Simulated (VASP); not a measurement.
A run of VASP 6.6.1 is set up as follows.

File INCAR:

```
SYSTEM = Nb
ALGO = Normal
EDIFF = 1E-7
EDIFFG = -0.002
ENCUT = 500
GGA_COMPAT = .False.
IBRION = 2
ISIF = 3
ISMEAR = 0
LASPH = .True.
LCHARG = .False.
LREAL = .False.
LWAVE = .False.
NELM = 120
NELMIN = 4
NSW = 100
PREC = Accurate
SIGMA = 0.1
```

The input KPOINTS:

```
k-points
0
Gamma
  18 18 18
  0 0 0
```

POSCAR

```
Nb
1.0
   -1.6267284720      1.6267284720      1.6267284720
    1.6267284720     -1.6267284720      1.6267284720
    1.6267284720      1.6267284720     -1.6267284720
Nb
1
Direct
    0.0000000000      0.0000000000      0.0000000000
```

Potentials or basis: VASP PAW LDA potentials, release 64 (Nb_sv).

The run is started by

```bash
$ cat potpaw_LDA.64/Nb_sv/POTCAR > POTCAR
$ mpirun -np 1 vasp_std > vasp.out
```

Question: Estimate the relaxed cell.

Answer: a = 2.812 Å, b = 2.812 Å, c = 2.812 Å, α = 109.47°, β = 109.47°, γ = 109.47°.

Question: Predict the relaxed volume.

Answer: 17.11 Å³/atom.

Question: Estimate the band gap on the k mesh.

Answer: Zero (an odd number of electrons rules out a gap without spin polarisation).

The path:
```tsv
step	energy change (eV)	largest force (eV/Å)	pressure (GPa)	volume (Å³)
1	0.0000	0.0000	-1.24	17.22
2	0.0013	0.0000	2.50	16.89
3	-0.0004	0.0000	-0.01	17.11
```

LDA usually gives volumes a few per cent too small. Zero-point motion and thermal expansion aren't in these numbers.

Run time: the LDA cell relaxation behind this took 53 s of wall time on one MPI rank of Intel Xeon (Emerald Rapids). The host was shared with other jobs, which can slow a run.
